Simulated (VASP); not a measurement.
Set up this calculation in VASP 6.6.1, as the native input.

* Task: single point
* Functional: LDA
* Potentials or basis: VASP PAW LDA potentials, release 64 (Ni)
* Cutoff: 600 eV
* k mesh: 14 × 14 × 5
* Occupations: fermi-dirac, width 0.1 eV
* Spin: collinear spin, ferrimagnetic start
* Starting moments: [0.6, 0.6, -0.6] μB
* Dipole correction: no
* Further INCAR settings: ALGO = Normal; EDIFF = 1e-06; NBANDS = 26

The structure of Ni lies in POSCAR:

```
Ni
1.0
    0.0000000000      1.7619350000      1.7619350000
   -1.7619350000      1.7619350000      0.0000000000
   -3.5238700000     -3.5238700000      3.5238700000
Ni
3
Direct
    0.0000000000      0.0000000000      0.0000000000
    0.3333333333      0.3333333333      0.3333333333
    0.6666666667      0.6666666667      0.6666666667
```

These files were run (other wordings do the same):

INCAR

```
PREC = Accurate
ENCUT = 600
EDIFF = 1E-6
ISMEAR = -1
SIGMA = 0.1
LREAL = F
LASPH = T
NELM = 200
ALGO = Normal
ISIF = 2
LWAVE = F
LCHARG = T
ISPIN = 2
MAGMOM = 0.6 0.6 -0.6
LORBIT = 11
LMAXMIX = 4
LELF = T
LVHAR = T
NBANDS = 26
GGA_COMPAT = F
```

KPOINTS

```
Automatic mesh
0
Gamma
  14 14 5
```

Potentials or basis: VASP PAW LDA potentials, release 64 (Ni).

Command:

```sh
$ cat potpaw_LDA.64/Ni/POTCAR > POTCAR
$ mpirun -np 1 vasp_std > vasp.out
```

It gave:

```json
{
  "Pressure": "-17.6 GPa",
  "Net moment": "1.68 μB per cell",
  "Site moments": "Ni +0.57 μB",
  "Valence electrons inside the program's atomic spheres": "Ni 9.31"
}
```

Caveat: the cell stands under tension.

It took 6.3 min on 1 thread of Oxide Virtual Turin-like Processor, with other jobs on the host, peak memory 0.21 GiB.
